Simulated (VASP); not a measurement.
Wanted: the native input for a VASP 6.6.1 run.

```yaml
Task: single point
Functional: PBEsol
Dispersion: D4
Potentials_or_basis: VASP PAW PBE potentials, release 64 (Zr_sv)
Cutoff: 400 eV
k_mesh: 12 × 12 × 1
Occupations: methfessel-paxton, width 0.1 eV
Spin: no spin polarisation
Dipole_correction: yes
Further_INCAR_settings: ALGO = Normal; EDIFF = 1e-06; NBANDS = 32; NELMDL = -8
```

The structure of Zr lies in POSCAR:

```
Zr
1.0
    3.2499138488      0.0000000000      0.0000000000
   -1.6249569244      2.8145079532      0.0000000000
    0.0000000000      0.0000000000     27.8969137865
Zr
4
Direct
    0.6666666667      0.3333333333      0.2509238138
    0.3333333333      0.6666666667      0.3352596989
    0.6666666667      0.3333333333      0.4280361046
    0.3333333333      0.6666666667      0.5158785232
```

The input as run:

INCAR

```
SYSTEM = Zr
ALGO     = Normal         ! electronic algorithm
DIPOL    = 0.5 0.5 0.383
EDIFF    = 1E-6           ! SCF threshold, eV
ENCUT    = 400            ! plane-wave cutoff, eV
GGA      = PS             ! functional
GGA_COMPAT= .False.      
IDIPOL   = 3            
ISIF     = 2              ! what is computed and relaxed
ISMEAR   = 1              ! smearing method
IVDW     = 13             ! dispersion correction
LASPH    = .True.         ! aspherical terms in the spheres
LCHARG   = .False.        ! write CHGCAR
LDIPOL   = .True.       
LREAL    = .False.        ! projectors in reciprocal space
LWAVE    = .False.        ! write WAVECAR
NBANDS   = 32             ! bands
NELM     = 120            ! most SCF steps
NELMDL   = -8           
PREC     = Accurate       ! precision mode
SIGMA    = 0.1            ! smearing width, eV
```

KPOINTS

```
k-points
0
Gamma
  12 12 1
  0 0 0
```

Potentials or basis: VASP PAW PBE potentials, release 64 (Zr_sv).

Run with:

```console
$ cat potpaw_PBE.64/Zr_sv/POTCAR > POTCAR
$ mpirun -np 1 vasp_std > vasp.out
```

It gave:

* Largest force: 0.478 eV/Å
* Band gap on the k mesh: zero (bands 24 and 25 overlap by 1.07 eV)
* Dispersion energy per atom: -0.087 eV

Caveat: the PAW data sets were made with another functional, which shifts forces and pressure a little.

Run time: 5.3 min on 1 thread of Intel(R) Xeon(R) Processor (Emerald Rapids), with other jobs on the host, peak memory 0.35 GiB.
